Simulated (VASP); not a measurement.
# MnS (P6_3mc) in VASP: further runs, part 2 of 3

VASP 6.6.1.

## 3. Single point, PBE, collinear spin, ferromagnetic start

Contents of INCAR:

```
  ALGO = Normal
  EDIFF = 1E-6
  ENCUT = 680
  GGA = PE
  GGA_COMPAT = False
  ISIF = 2
  ISMEAR = -1
  ISPIN = 2
  LASPH = True
  LCHARG = False
  LMAXMIX = 4
  LORBIT = 11
  LREAL = False
  LWAVE = False
  MAGMOM = 2 2 0 0
  NBANDS = 33
  NELM = 200
  NUPDOWN = 4.0
  PREC = Accurate
  SIGMA = 0.05
```

Contents of KPOINTS:

```
k-points
0
Gamma
  7 7 4
```

Contents of POSCAR:

```
MnS
1.0
    3.9535769233      0.0000000000      0.0000000000
   -1.9767884617      3.4238980514      0.0000000000
    0.0000000000      0.0000000000      6.3425288600
Mn S
2 2
Direct
    0.6666666667      0.3333333333      0.4988446700
    0.3333333333      0.6666666667      0.9988446700
    0.3333333333      0.6666666667      0.6261543000
    0.6666666667      0.3333333333      0.1261543000
```

Potentials or basis: VASP PAW PBE potentials, release 64 (Mn_sv, S).

On the command line:

```bash
$ cat potpaw_PBE.64/Mn_sv/POTCAR potpaw_PBE.64/S/POTCAR > POTCAR
$ mpirun -np 1 vasp_std > vasp.out
```

OUTCAR:

```text
EDIFF = 1E-6
   ENCUT = 680
   GGA = PE
   ISIF = 2
   ISMEAR = -1
   ISPIN = 2
   LASPH = True
   LORBIT = 11
   LREAL = False
   NELM = 200
   NUPDOWN = 4.0
   PREC = Accurate

 ion  position               nearest neighbor table
   1  0.667  0.333  0.499-   4 2.36   3 2.42   3 2.42   3 2.42
   2  0.333  0.667  0.999-   3 2.36   4 2.42   4 2.42   4 2.42
   3  0.333  0.667  0.626-   2 2.36   1 2.42   1 2.42   1 2.42
   4  0.667  0.333  0.126-   1 2.36   2 2.42   2 2.42   2 2.42

  LATTYP: Found a hexagonal cell.
 ALAT       =     3.9535769233
 C/A-ratio  =     1.6042507792

  Lattice vectors:

 A1 = (   3.9535769233,   0.0000000000,   0.0000000000)
 A2 = (  -1.9767884617,   3.4238980514,   0.0000000000)
 A3 = (   0.0000000000,   0.0000000000,   6.3425288600)

Analysis of symmetry for initial positions (statically):
=====================================================================
 Subroutine PRICEL returns:
 Original cell was already a primitive cell.

 Routine SETGRP: Setting up the symmetry group for a
 hexagonal supercell.

 Subroutine GETGRP returns: Found 12 space group operations
 (whereof  6 operations were pure point group operations)
 out of a pool of 24 trial point group operations.

The static configuration has the point symmetry C_3v.
 The point group associated with its full space group is C_6v.

Analysis of symmetry for dynamics (positions and initial velocities):
=====================================================================
 Subroutine PRICEL returns:
 Original cell was already a primitive cell.

 Routine SETGRP: Setting up the symmetry group for a
 hexagonal supercell.

 Subroutine GETGRP returns: Found 12 space group operations
 (whereof  6 operations were pure point group operations)
 out of a pool of 24 trial point group operations.

The dynamic configuration has the point symmetry C_3v.
 The point group associated with its full space group is C_6v.

Analysis of structural, dynamic, and magnetic symmetry:
=====================================================================
 Subroutine PRICEL returns:
 Original cell was already a primitive cell.

 Routine SETGRP: Setting up the symmetry group for a
 hexagonal supercell.

 Subroutine GETGRP returns: Found 12 space group operations
 (whereof  6 operations were pure point group operations)
 out of a pool of 24 trial point group operations.

The overall configuration has the point symmetry C_3v.
 The point group associated with its full space group is C_6v.

 Subroutine INISYM returns: Found 12 space group operations
 (whereof  6 operations are pure point group operations),
 and found     1 'primitive' translations

----------------------------------------------------------------------------------------

                                     Primitive cell

  volume of cell :      85.8566

  direct lattice vectors                    reciprocal lattice vectors
[... 74 lines left out ...]
   total plane-waves  NPLWV =  69984
   dimension x,y,z NGX =    36 NGY =   36 NGZ =   54
   dimension x,y,z NGXF=    72 NGYF=   72 NGZF=  108
   ions per type =               2   2
   NGX,Y,Z   is equivalent  to a cutoff of  15.14, 15.14, 14.15 a.u.
   NGXF,Y,Z  is equivalent  to a cutoff of  30.28, 30.28, 28.31 a.u.
 SYSTEM =  unknown system
   PREC   = accura    normal or accurate (medium, high low for compatibility)
   ISTART =      0    job   : 0-new  1-cont  2-samecut
   ICHARG =      2    charge: 1-file 2-atom 10-const
   ISPIN  =      2    spin polarized calculation?
   LNONCOLLINEAR =      F non collinear calculations
   LSORBIT =      F    spin-orbit coupling
   LASPH  =      T    aspherical Exc in radial PAW
   ENCUT  =  680.0 eV  49.98 Ry    7.07 a.u.   8.41  8.41 13.49*2*pi/ulx,y,z
   NELM   =    200;   NELMIN=  2; NELMDL= -5     # of ELM steps
   EDIFF  = 0.1E-05   stopping-criterion for ELM
   LREAL  =      F    real-space projection
[... 7 lines left out ...]
   TEBEG  =    0.0;   TEEND  =   0.0 temperature during run
   PSTRESS=    0.0 pullay stress
   NELECT =      42.0000    total number of electrons
   NUPDOWN=       4.0000    fix difference up-down
   EMIN   =  10.00;   EMAX   =-10.00  energy-range for DOS
   EFERMI =   0.00;   METHOD = LEGACY
   ISMEAR =    -1;   SIGMA  =   0.05  broadening in eV -4-tet -1-fermi 0-gaus
   EFERMI_NEDOS =   21; number of points for ismear=-14 and -15
   IALGO  =     38    algorithm
   IMIX   =      4    mixing-type and parameters
     AMIX     =   0.40;   BMIX     =  1.00
     AMIX_MAG =   1.60;   BMIX_MAG =  1.00
  volume/ion in A,a.u.               =      21.46       144.85
  Fermi-wavevector in a.u.,A,eV,Ry     =   1.289932  2.437618 22.639063  1.663924
  Thomas-Fermi vector in A             =   2.421794
   LORBIT       =     11    0 simple, 1 ext, 2 COOP (PROOUT), +10 PAW based schemes
   GGA     = PE    functional components
   LHFCALC =     F    Hartree Fock is set to
   AEXX    =    0.0000 exact exchange contribution
   IVDW    =     0    specifies the selected vdW correction
   LEPSILON=     F    determine dielectric tensor
   LRPA    =     F    only Hartree local field effects (RPA)
 spin polarized calculation
  energy-cutoff  :      680.00
  volume of cell :       85.86
 maximum number of plane-waves:      3495
 NGX is ok and might be reduce to    36
   NGX = 17   NGY = 17   NGZ = 27

 number of electron      41.9999986 magnetization       3.9999997

 Free energy of the ion-electron system (eV)
  ---------------------------------------------------
  ext. energy  EPLUGINS =         0.00000000
  ---------------------------------------------------
  free energy    TOTEN  =       -26.04726580 eV

  energy without entropy =      -25.97800485  energy(sigma->0) =      -26.01263533

 E-fermi :   5.5639     XC(G=0):  -9.5555

 val. band max:        5.5592761295   @ k =   0.1429   0.1429   0.5000
 cond. band min:       4.8570248789   @ k =   0.2857   0.2857   0.2500
 fundamental gap:     -0.7022512506
 Fermi energy:         4.7984582779

 spin component 1

 k-point     1 :       0.0000    0.0000    0.0000
  band No.  band energies     occupation
      1     -75.0805      1.00000
      2     -75.0803      1.00000
      3     -43.8606      1.00000
      4     -43.8561      1.00000
      5     -43.8266      1.00000
      6     -43.8266      1.00000
[... 853 lines left out ...]
     32      12.0211      0.00000
     33      13.8073      0.00000
 Fermi energy:         5.5638988532

 spin component 2

 k-point     1 :       0.0000    0.0000    0.0000
  band No.  band energies     occupation
      1     -72.8630      1.00000
      2     -72.8627      1.00000
      3     -41.7111      1.00000
      4     -41.7056      1.00000
      5     -41.6423      1.00000
      6     -41.6423      1.00000
[... 853 lines left out ...]
     32      12.3292      0.00000
     33      14.0667      0.00000

------------------------ aborting loop because EDIFF is reached ----------------------------------------

  FORCE on cell =-STRESS in cart. coord.  units (eV):
  Direction    XX          YY          ZZ          XY          YZ          ZX
  --------------------------------------------------------------------------------------
  -------------------------------------------------------------------------------------
  Total       -8.7609249     -8.7609249     -8.0913384      0.0000000      0.0000000      0.0000000
  in kB     -163.4884477   -163.4884477   -150.9932308      0.0000000      0.0000000      0.0000000
  external PRESSURE =    -159.3233754 kB  Pullay stress =       0.0000000 kB

 VOLUME and BASIS-vectors are now :
 -----------------------------------------------------------------------------
  energy-cutoff  :      680.00
  volume of cell :       85.86
      direct lattice vectors                 reciprocal lattice vectors
     3.953576923  0.000000000  0.000000000     0.252935511  0.146032385  0.000000000
    -1.976788462  3.423898051  0.000000000     0.000000000  0.292064771  0.000000000
     0.000000000  0.000000000  6.342528860     0.000000000  0.000000000  0.157665818

 POSITION                                       TOTAL-FORCE (eV/Angst)
 -----------------------------------------------------------------------------------
      1.97679      1.14130      3.16394         0.000000      0.000000     -0.015961
     -0.00000      2.28260      6.33520        -0.000000     -0.000000     -0.015961
     -0.00000      2.28260      3.97140        -0.000000      0.000000      0.015961
      1.97679      1.14130      0.80014         0.000000     -0.000000      0.015961
 -----------------------------------------------------------------------------------
    total drift:                               -0.000001      0.000001      0.000776

  FREE ENERGIE OF THE ION-ELECTRON SYSTEM (eV)
  ---------------------------------------------------
  free  energy   TOTEN  =       -26.0472658010 eV

  energy  without entropy=      -25.9780048541  energy(sigma->0) =      -26.01263533

 total charge

# of ion       s       p       d       tot
------------------------------------------
    1        2.145   6.007   4.723  12.874
    2        2.145   6.007   4.723  12.874
    3        1.322   2.319   0.000   3.641
    4        1.322   2.319   0.000   3.641
--------------------------------------------------
tot          6.933  16.652   9.446  33.032

 magnetization (x)

# of ion       s       p       d       tot
------------------------------------------
    1        0.015   0.007   1.951   1.972
    2        0.015   0.007   1.951   1.972
    3        0.000  -0.107   0.000  -0.107
    4        0.000  -0.107   0.000  -0.107
--------------------------------------------------
tot          0.030  -0.201   3.902   3.732
```

OSZICAR:

```text
N       E                     dE             d eps       ncg     rms          rms(c)
DAV:   1     0.734610598676E+03    0.73461E+03   -0.24254E+04  3657   0.358E+03
DAV:   2     0.595193360724E+02   -0.67509E+03   -0.64577E+03  3247   0.695E+02
DAV:   3    -0.193327342058E+02   -0.78852E+02   -0.75395E+02  4026   0.244E+02
DAV:   4    -0.274344793992E+02   -0.81017E+01   -0.79041E+01  6088   0.697E+01
DAV:   5    -0.288276630837E+02   -0.13932E+01   -0.13848E+01  5728   0.193E+01    0.163E+01
DAV:   6    -0.303211471909E+02   -0.14935E+01   -0.39132E+01  5008   0.798E+01    0.318E+01
DAV:   7    -0.259776535113E+02    0.43435E+01   -0.12802E+01  5359   0.555E+01    0.614E+00
DAV:   8    -0.260472607239E+02   -0.69607E-01   -0.86203E-01  4592   0.603E+00    0.287E+00
DAV:   9    -0.260494774638E+02   -0.22167E-02   -0.53865E-02  5726   0.202E+00    0.119E+00
DAV:  10    -0.260470583456E+02    0.24191E-02   -0.11412E-02  5055   0.157E+00    0.408E-01
DAV:  11    -0.260471017293E+02   -0.43384E-04   -0.16786E-03  5400   0.397E-01    0.189E-01
DAV:  12    -0.260472038615E+02   -0.10213E-03   -0.19720E-04  4959   0.154E-01    0.128E-01
DAV:  13    -0.260472491156E+02   -0.45254E-04   -0.52942E-05  4901   0.545E-02    0.680E-02
DAV:  14    -0.260472627752E+02   -0.13660E-04   -0.61388E-05  4830   0.607E-02    0.134E-02
DAV:  15    -0.260472650349E+02   -0.22596E-05   -0.43160E-06  3897   0.201E-02    0.631E-03
DAV:  16    -0.260472658010E+02   -0.76619E-06   -0.19582E-06  2697   0.810E-03
   1 F= -.26047266E+02 E0= -.26012635E+02  d E =-.692609E-01  mag=     4.0000
```

Wall time 4.2 min (1 thread of AMD EPYC 7R13 (Zen 3), shared host); peak memory 0.35 GiB.

Results:

* Free energy: -26.0473 eV
* Pressure: -15.9 GPa
* Largest force: 0.016 eV/Å
* Net moment: 4.00 μB per cell
* Site moments: Mn +1.97; S -0.11 μB
* Valence electrons inside the program's atomic spheres: Mn 12.87; S 3.64

Forces in eV/Å, atoms in the order of the input:
```
Mn   0.000  0.000 -0.016
Mn   0.000  0.000 -0.016
S    0.000  0.000  0.016
S    0.000  0.000  0.016
```

Stress tensor (GPa, compression positive):
```
-16.35   0.00   0.00
  0.00 -16.35   0.00
  0.00   0.00 -15.10
```

Caveat: the cell stands under tension; the total moment is fixed, so each spin has its own Fermi level and the state may be an excited one; the run started ferromagnetic, and an antiferromagnetic order may lie lower in energy.

## 4. Single point, PBE

Contents of INCAR:

```
SYSTEM = MnS
  PREC = Accurate
  ENCUT = 520
  EDIFF = 1E-6
  ISMEAR = -1
  SIGMA = 0.05
  LREAL = .False.
  LASPH = .True.
  NELM = 80
  ALGO = Normal
  ISIF = 2
  LWAVE = .False.
  LCHARG = .True.
  GGA = PE
  LELF = .True.
  LVHAR = .True.
  NBANDS = 27
```

Contents of KPOINTS:

```
regular mesh
0
Gamma
  8 8 4
  0 0 0
```

POSCAR is that of step 3.

Potentials or basis: VASP PAW PBE potentials, release 64 (Mn_pv, S).

On the command line:

```bash
$ cat potpaw_PBE.64/Mn_pv/POTCAR potpaw_PBE.64/S/POTCAR > POTCAR
$ mpirun -np 1 vasp_std > vasp.out
```

It took 57 s on 1 thread of Intel Xeon Platinum 8488C (Sapphire Rapids), shared host; peak memory 0.22 GiB.

Results (log left out):

```yaml
Free_energy: -25.0859 eV
Pressure: -19.6 GPa
Largest_force: 0.130 eV/Å
Band_gap_on_the_k_mesh: zero (bands 19 and 20 overlap by 0.94 eV)
```

Forces in eV/Å, atoms in the order of the input:
```
Mn   0.000  0.000  0.130
Mn   0.000  0.000  0.130
S    0.000  0.000 -0.130
S    0.000  0.000 -0.130
```

Stress tensor (GPa, compression positive):
```
-20.24   0.00   0.00
  0.00 -20.24   0.00
  0.00   0.00 -18.42
```

Levels at points of the mesh, in eV from the Fermi level:
| k point | band 15 | band 16 | band 17 | band 18 | band 19 | band 20 | band 21 | band 22 | band 23 | band 24 |
| --- | --- | --- | --- | --- | --- | --- | --- | --- | --- | --- |
| (0.00, 0.00, 0.00) | -0.63 | -0.63 | -0.27 | -0.27 | -0.27 | 1.11 | 1.11 | 1.89 | 2.09 | 2.09 |
| (0.50, 0.00, 0.00) | -0.78 | -0.76 | -0.30 | -0.24 | -0.16 | -0.10 | 0.09 | 0.27 | 1.04 | 1.15 |
| (0.00, 0.00, 0.50) | -0.40 | -0.40 | -0.40 | -0.40 | 0.71 | 0.71 | 1.53 | 1.53 | 1.53 | 1.53 |
| (0.50, 0.00, 0.50) | -0.39 | -0.39 | -0.24 | -0.24 | -0.24 | -0.24 | 0.64 | 0.64 | 0.66 | 0.66 |

Caveat: the cell stands under tension; the run has no spin polarisation; semilocal functionals often make such compounds metallic where correlation or magnetic order opens a gap, which also shifts bond lengths. With open d or f shells a metallic result of PBE can be an artefact of self-interaction; +U or a hybrid may open a gap.

## 5. Single point, PBE, collinear spin, antiferromagnetic start

Contents of INCAR:

```
SYSTEM = MnS
PREC = Accurate ; ENCUT = 520
EDIFF = 1E-6 ; ISMEAR = -1
SIGMA = 0.05 ; LREAL = .False.
LASPH = .True. ; NELM = 150
ALGO = Normal ; ISIF = 2
LWAVE = .False. ; LCHARG = .True.
ISPIN = 2 ; MAGMOM = 4 -4 0 0
LORBIT = 11 ; LMAXMIX = 4
GGA = PE ; LELF = .True.
LVHAR = .True. ; NBANDS = 31
```

Contents of KPOINTS:

```
Automatic mesh
0
Gamma
  8 8 4
  0 0 0
```

POSCAR is that of step 4.

On the command line:

```bash
$ cat potpaw_PBE.64/Mn_pv/POTCAR potpaw_PBE.64/S/POTCAR > POTCAR
$ mpirun -np 1 vasp_std > vasp.out
```

Wall time 2.2 min (1 thread of Intel Xeon Platinum 8488C (Sapphire Rapids), shared host); peak memory 0.29 GiB.

It converged, with:

| Property | Result |
| --- | --- |
| Free energy | -28.6153 eV |
| Pressure | -0.5 GPa |
| Largest force | 0.163 eV/Å |
| Band gap on the k mesh | 0.82 eV (least direct gap 1.50 eV) |
| Net moment | 0.00 μB per cell |
| Site moments | Mn +4.15, -4.15; S +0.03, -0.03 μB |
| Valence electrons inside the program's atomic spheres | Mn 11.41; S 3.76 |

Forces on the atoms (eV/Å):
```
Mn   0.000  0.000 -0.163
Mn   0.000  0.000 -0.163
S    0.000  0.000  0.163
S    0.000  0.000  0.163
```

Stress tensor (GPa, compression positive):
```
 0.09  0.00  0.00
 0.00  0.09  0.00
 0.00  0.00 -1.54
```

Levels at points of the mesh, in eV from the valence-band top:
Spin up:
| k point | band 15 | band 16 | band 17 | band 18 | band 19 | band 20 | band 21 | band 22 | band 23 | band 24 |
| --- | --- | --- | --- | --- | --- | --- | --- | --- | --- | --- |
| (0.00, 0.00, 0.00) | -2.32 | -2.32 | -0.84 | -0.02 | -0.02 | 1.48 | 1.48 | 1.96 | 2.68 | 3.10 |
| (0.50, 0.00, 0.00) | -2.29 | -2.20 | -2.15 | -1.65 | -0.95 | 1.12 | 1.44 | 1.56 | 1.93 | 2.22 |
| (0.00, 0.00, 0.50) | -2.22 | -2.22 | -0.82 | 0.00 | 0.00 | 1.57 | 1.57 | 2.16 | 2.87 | 2.87 |
| (0.50, 0.00, 0.50) | -2.26 | -2.22 | -2.07 | -0.96 | -0.89 | 1.12 | 1.39 | 1.64 | 1.95 | 2.07 |
Spin down:
```tsv
k point	band 17	band 18	band 19	band 20	band 21	band 22
(0.00, 0.00, 0.00)	-0.84	-0.02	-0.02	1.48	1.48	1.96
(0.50, 0.00, 0.00)	-2.15	-1.65	-0.95	1.12	1.44	1.56
(0.00, 0.00, 0.50)	-0.82	0.00	0.00	1.57	1.57	2.16
(0.50, 0.00, 0.50)	-2.07	-0.96	-0.89	1.12	1.39	1.64
```

Caveat: the antiferromagnetic order is the one typed at the start, and another may lie lower.

(Continued in part 3 of 3.)

The gap in the log of VASP goes by the Fermi energy; the results here count the filled bands.